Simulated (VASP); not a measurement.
# PtS2 (P-3m1) in VASP: single point with PBE

Aim: the single point of PtS2 with PBE.

Program: VASP 6.6.1. These are calculated values, not measurements. Logs are shortened: lines on timing, memory, paths and dates and some standing lists are left out, and cuts for length are marked.

## 1. The cell of the first run

Symmetry: P-3m1, No. 164, trigonal system. Conventional cell: a = 3.553 Å, b = 3.553 Å, c = 5.123 Å, α = 90.00°, β = 90.00°, γ = 120.00°. Within 3.2 Å of Pt (site symmetry -3m) lie 6 S at 2.39 Å. Within 3.2 Å of S (site symmetry 3m) lie 3 Pt at 2.39 Å and 3 S at 3.20 Å.

## 2. Single point, PBE

Input file INCAR:

```
ALGO = Normal
EDIFF = 1E-6
ENCUT = 500
GGA = PE
GGA_COMPAT = F
ISIF = 2
ISMEAR = 0
LASPH = T
LCHARG = F
LREAL = F
LWAVE = F
NBANDS = 18
NELM = 120
PREC = Accurate
SIGMA = 0.01
```

Input file KPOINTS:

```
k-points
0
Gamma
  6 6 4
```

Input file POSCAR:

```
PtS2
1.0
    3.5526415808      0.0000000000      0.0000000000
   -1.7763207904      3.0766778595      0.0000000000
    0.0000000000      0.0000000000      5.1227110462
Pt S
1 2
Direct
    0.0000000000      0.0000000000      0.0000000000
    0.3333333333      0.6666666667      0.2392599770
    0.6666666667      0.3333333333      0.7607400230
```

Potentials or basis: VASP PAW PBE potentials, release 64 (Pt, S).

On the command line:

```sh
$ cat potpaw_PBE.64/Pt/POTCAR potpaw_PBE.64/S/POTCAR > POTCAR
$ mpirun -np 1 vasp_std > vasp.out
```

OUTCAR:

```text
EDIFF = 1E-6
   ENCUT = 500
   GGA = PE
   ISIF = 2
   ISMEAR = 0
   LASPH = T
   LREAL = F
   NELM = 120
   PREC = Accurate

 ion  position               nearest neighbor table
   1  0.000  0.000  0.000-   2 2.39   3 2.39   2 2.39   3 2.39   3 2.39   2 2.39
   2  0.333  0.667  0.239-   1 2.39   1 2.39   1 2.39
   3  0.667  0.333  0.761-   1 2.39   1 2.39   1 2.39

  LATTYP: Found a hexagonal cell.
 ALAT       =     3.5526415808
 C/A-ratio  =     1.4419442349

  Lattice vectors:

 A1 = (   3.5526415808,   0.0000000000,   0.0000000000)
 A2 = (  -1.7763207904,   3.0766778595,   0.0000000000)
 A3 = (   0.0000000000,   0.0000000000,   5.1227110462)

Analysis of symmetry for initial positions (statically):
=====================================================================
 Subroutine PRICEL returns:
 Original cell was already a primitive cell.

 Routine SETGRP: Setting up the symmetry group for a
 hexagonal supercell.

 Subroutine GETGRP returns: Found 12 space group operations
 (whereof 12 operations were pure point group operations)
 out of a pool of 24 trial point group operations.

The static configuration has the point symmetry D_3d.

Analysis of symmetry for dynamics (positions and initial velocities):
=====================================================================
 Subroutine PRICEL returns:
 Original cell was already a primitive cell.

 Routine SETGRP: Setting up the symmetry group for a
 hexagonal supercell.

 Subroutine GETGRP returns: Found 12 space group operations
 (whereof 12 operations were pure point group operations)
 out of a pool of 24 trial point group operations.

The dynamic configuration has the point symmetry D_3d.

 Subroutine INISYM returns: Found 12 space group operations
 (whereof 12 operations are pure point group operations),
 and found     1 'primitive' translations

----------------------------------------------------------------------------------------

                                     Primitive cell

  volume of cell :      55.9929

  direct lattice vectors                    reciprocal lattice vectors
     3.552641581  0.000000000  0.000000000     0.281480689  0.162512952  0.000000000
    -1.776320790  3.076677860  0.000000000     0.000000000  0.325025903  0.000000000
     0.000000000  0.000000000  5.122711046     0.000000000  0.000000000  0.195209137

  length of vectors
     3.552641581  3.552641581  5.122711046     0.325025903  0.325025903  0.195209137

  position of ions in fractional coordinates (direct lattice)
     0.000000000  0.000000000  0.000000000
     0.333333333  0.666666667  0.239259977
     0.666666667  0.333333333  0.760740023

  ion indices of the primitive-cell ions
   primitive index   ion index
                 1           1
                 2           2
                 3           3

----------------------------------------------------------------------------------------

 KPOINTS: k-points

Automatic generation of k-mesh.
 Grid dimensions read from file:
 generate k-points for:    6    6    4

 Generating k-lattice:

  Cartesian coordinates                     Fractional coordinates (reciprocal lattice)
     0.046913448  0.027085492  0.000000000     0.166666667  0.000000000  0.000000000
     0.000000000  0.054170984  0.000000000     0.000000000  0.166666667  0.000000000
     0.000000000  0.000000000  0.048802284     0.000000000  0.000000000  0.250000000

  Length of vectors
     0.054170984  0.054170984  0.048802284

  Shift w.r.t. Gamma in fractional coordinates (k-lattice)
     0.000000000  0.000000000  0.000000000

 Subroutine IBZKPT returns following result:
 ===========================================

 Found     24 irreducible k-points:

 Following reciprocal coordinates:
            Coordinates               Weight
  0.000000  0.000000  0.000000      1.000000
  0.166667  0.000000  0.000000      6.000000
  0.333333  0.000000  0.000000      6.000000
  0.500000  0.000000  0.000000      3.000000
  0.166667  0.166667  0.000000      6.000000
  0.333333  0.166667  0.000000     12.000000
[... 16 lines left out ...]
  0.333333  0.166667  0.500000     12.000000
  0.333333  0.333333  0.500000      2.000000
   k-points           NKPTS =     24   k-points in BZ     NKDIM =     24   number of bands    NBANDS=     18
   number of dos      NEDOS =    301   number of ions     NIONS =      3
   total plane-waves  NPLWV =  31360
   dimension x,y,z NGX =    28 NGY =   28 NGZ =   40
   dimension x,y,z NGXF=    56 NGYF=   56 NGZF=   80
   ions per type =               1   2
   NGX,Y,Z   is equivalent  to a cutoff of  13.10, 13.10, 12.98 a.u.
   NGXF,Y,Z  is equivalent  to a cutoff of  26.21, 26.21, 25.96 a.u.
 SYSTEM =  unknown system
   PREC   = accura    normal or accurate (medium, high low for compatibility)
   ISTART =      0    job   : 0-new  1-cont  2-samecut
   ICHARG =      2    charge: 1-file 2-atom 10-const
   ISPIN  =      1    spin polarized calculation?
   LNONCOLLINEAR =      F non collinear calculations
   LSORBIT =      F    spin-orbit coupling
   LASPH  =      T    aspherical Exc in radial PAW
   ENCUT  =  500.0 eV  36.75 Ry    6.06 a.u.   6.48  6.48  9.34*2*pi/ulx,y,z
   NELM   =    120;   NELMIN=  2; NELMDL= -5     # of ELM steps
   EDIFF  = 0.1E-05   stopping-criterion for ELM
   LREAL  =      F    real-space projection
[... 7 lines left out ...]
   TEBEG  =    0.0;   TEEND  =   0.0 temperature during run
   PSTRESS=    0.0 pullay stress
   NELECT =      22.0000    total number of electrons
   NUPDOWN=      -1.0000    fix difference up-down
   EMIN   =  10.00;   EMAX   =-10.00  energy-range for DOS
   EFERMI =   0.00;   METHOD = LEGACY
   ISMEAR =     0;   SIGMA  =   0.01  broadening in eV -4-tet -1-fermi 0-gaus
   EFERMI_NEDOS =   21; number of points for ismear=-14 and -15
   IALGO  =     38    algorithm
   IMIX   =      4    mixing-type and parameters
     AMIX     =   0.40;   BMIX     =  1.00
     AMIX_MAG =   1.60;   BMIX_MAG =  1.00
  volume/ion in A,a.u.               =      18.66       125.95
  Fermi-wavevector in a.u.,A,eV,Ry     =   1.199052  2.265879 19.561441  1.437725
  Thomas-Fermi vector in A             =   2.334925
   LORBIT       =      0    0 simple, 1 ext, 2 COOP (PROOUT), +10 PAW based schemes
   GGA     = PE    functional components
   LHFCALC =     F    Hartree Fock is set to
   AEXX    =    0.0000 exact exchange contribution
   IVDW    =     0    specifies the selected vdW correction
   LEPSILON=     F    determine dielectric tensor
   LRPA    =     F    only Hartree local field effects (RPA)
 non-spin polarized calculation
 Gauss-broadening in eV      SIGMA  =   0.01
  energy-cutoff  :      500.00
  volume of cell :       55.99
 maximum number of plane-waves:      1459
 NGX is ok and might be reduce to    28

 number of electron      21.9999996 magnetization

 Free energy of the ion-electron system (eV)
  ---------------------------------------------------
  ext. energy  EPLUGINS =         0.00000000
  ---------------------------------------------------
  free energy    TOTEN  =       -15.39440991 eV

  energy without entropy =      -15.39440991  energy(sigma->0) =      -15.39440991

 E-fermi :   6.5085     XC(G=0): -10.5244

 val. band max:        6.4200767578   @ k =   0.0000   0.0000   0.0000
 cond. band min:       7.2690445510   @ k =   0.0000   0.3333   0.2500
 fundamental gap:      0.8489677933
 Fermi energy:         6.5085400706

 k-point     1 :       0.0000    0.0000    0.0000
  band No.  band energies     occupation
      1      -8.6842      2.00000
      2      -5.8771      2.00000
      3      -0.3520      2.00000
      4      -0.0136      2.00000
      5      -0.0136      2.00000
      6       2.7269      2.00000
[... 10 lines left out ...]
     17      14.5245      0.00000
     18      18.8265      0.00000

 k-point     2 :       0.1667    0.0000    0.0000
  band No.  band energies     occupation
      1      -8.3424      2.00000
      2      -6.0260      2.00000
      3      -0.0116      2.00000
      4       0.1960      2.00000
      5       0.2311      2.00000
      6       2.1560      2.00000
[... 10 lines left out ...]
     17      15.4736      0.00000
     18      16.4493      0.00000

 k-point     3 :       0.3333    0.0000    0.0000
  band No.  band energies     occupation
      1      -7.4920      2.00000
      2      -6.3303      2.00000
      3       0.0545      2.00000
      4       0.5523      2.00000
      5       1.0354      2.00000
      6       1.2626      2.00000
[... 10 lines left out ...]
     17      15.2353      0.00000
     18      15.9727      0.00000

 k-point     4 :       0.5000    0.0000    0.0000
  band No.  band energies     occupation
      1      -6.8119      2.00000
      2      -6.6089      2.00000
      3      -0.7358      2.00000
      4       0.6428      2.00000
      5       1.3615      2.00000
      6       2.2687      2.00000
[... 10 lines left out ...]
     17      14.6600      0.00000
     18      17.6718      0.00000

 k-point     5 :       0.1667    0.1667    0.0000
  band No.  band energies     occupation
      1      -7.7397      2.00000
      2      -6.2428      2.00000
      3       0.3677      2.00000
      4       0.5322      2.00000
      5       0.6557      2.00000
      6       1.5191      2.00000
[... 10 lines left out ...]
     17      15.2875      0.00000
     18      15.8397      0.00000

 k-point     6 :       0.3333    0.1667    0.0000
  band No.  band energies     occupation
      1      -6.9239      2.00000
      2      -6.4930      2.00000
      3      -0.2679      2.00000
      4       0.5014      2.00000
      5       1.2614      2.00000
      6       1.7052      2.00000
[... 10 lines left out ...]
     17      15.9175      0.00000
     18      16.2624      0.00000

 k-point     7 :       0.3333    0.3333    0.0000
  band No.  band energies     occupation
      1      -6.5796      2.00000
      2      -6.5796      2.00000
      3      -0.0257      2.00000
      4       0.4428      2.00000
      5       0.4428      2.00000
      6       2.0154      2.00000
[... 10 lines left out ...]
     17      15.7580      0.00000
     18      17.1221      0.00000

 k-point     8 :       0.0000    0.0000    0.2500
  band No.  band energies     occupation
      1      -8.5291      2.00000
      2      -6.2496      2.00000
      3      -0.0016      2.00000
      4      -0.0016      2.00000
      5       0.2496      2.00000
      6       2.7163      2.00000
[... 10 lines left out ...]
     17      14.3979      0.00000
     18      17.4768      0.00000
[... 229 lines left out ...]
     17      15.3635      0.00000
     18      15.4896      0.00000

 k-point    20 :       0.3333    0.0000    0.5000
  band No.  band energies     occupation
      1      -7.2271      2.00000
      2      -6.6242      2.00000
      3      -0.2751      2.00000
      4       0.4896      2.00000
      5       0.5710      2.00000
      6       2.0003      2.00000
[... 10 lines left out ...]
     17      16.6469      0.00000
     18      16.8538      0.00000

 k-point    21 :       0.5000    0.0000    0.5000
  band No.  band energies     occupation
      1      -6.9339      2.00000
      2      -6.3995      2.00000
      3      -0.9636      2.00000
      4       0.5290      2.00000
      5       1.1977      2.00000
      6       1.6738      2.00000
[... 10 lines left out ...]
     17      16.7458      0.00000
     18      16.8047      0.00000

 k-point    22 :       0.1667    0.1667    0.5000
  band No.  band energies     occupation
      1      -7.4179      2.00000
      2      -6.6599      2.00000
      3      -0.0813      2.00000
      4       0.2820      2.00000
      5       1.1425      2.00000
      6       1.8096      2.00000
[... 10 lines left out ...]
     17      15.4307      0.00000
     18      15.7827      0.00000

 k-point    23 :       0.3333    0.1667    0.5000
  band No.  band energies     occupation
      1      -6.8268      2.00000
      2      -6.5495      2.00000
      3      -0.4503      2.00000
      4       0.3111      2.00000
      5       1.1353      2.00000
      6       1.9640      2.00000
[... 10 lines left out ...]
     17      15.3911      0.00000
     18      16.8316      0.00000

 k-point    24 :       0.3333    0.3333    0.5000
  band No.  band energies     occupation
      1      -6.5662      2.00000
      2      -6.5662      2.00000
      3       0.2558      2.00000
      4       0.2558      2.00000
      5       0.3712      2.00000
      6       2.1976      2.00000
[... 10 lines left out ...]
     17      14.4798      0.00000
     18      17.0938      0.00000

------------------------ aborting loop because EDIFF is reached ----------------------------------------

  FORCE on cell =-STRESS in cart. coord.  units (eV):
  Direction    XX          YY          ZZ          XY          YZ          ZX
  --------------------------------------------------------------------------------------
  -------------------------------------------------------------------------------------
  Total        1.2732189      1.2732189      0.8230343      0.0000000      0.0000000      0.0000000
  in kB       36.4317799     36.4317799     23.5502359      0.0000000      0.0000000      0.0000000
  external PRESSURE =      32.1379319 kB  Pullay stress =       0.0000000 kB

 VOLUME and BASIS-vectors are now :
 -----------------------------------------------------------------------------
  energy-cutoff  :      500.00
  volume of cell :       55.99
      direct lattice vectors                 reciprocal lattice vectors
     3.552641581  0.000000000  0.000000000     0.281480689  0.162512952  0.000000000
    -1.776320790  3.076677860  0.000000000     0.000000000  0.325025903  0.000000000
     0.000000000  0.000000000  5.122711046     0.000000000  0.000000000  0.195209137

 POSITION                                       TOTAL-FORCE (eV/Angst)
 -----------------------------------------------------------------------------------
      0.00000      0.00000      0.00000        -0.000000     -0.000000      0.000000
     -0.00000      2.05112      1.22566         0.000000      0.000000      0.026098
      1.77632      1.02556      3.89705         0.000000     -0.000000     -0.026098
 -----------------------------------------------------------------------------------
    total drift:                                0.000000     -0.000000      0.000000

  FREE ENERGIE OF THE ION-ELECTRON SYSTEM (eV)
  ---------------------------------------------------
  free  energy   TOTEN  =       -15.3944099051 eV

  energy  without entropy=      -15.3944099051  energy(sigma->0) =      -15.39440991
```

It took 21 s on 1 thread of Intel Xeon (Emerald Rapids), shared host; peak memory 0.19 GiB.

What came out:

```
Free energy            : -15.3944 eV
Pressure               : 3.2 GPa
Largest force          : 0.026 eV/Å
Band gap on the k mesh : 0.85 eV (least direct gap 1.42 eV)
```

Forces on the atoms (eV/Å):
```
Pt   0.000  0.000  0.000
S    0.000  0.000  0.026
S    0.000  0.000 -0.026
```

Caveat: the cell stands under pressure; spin-orbit coupling is left out, which moves the levels of the heavy elements.
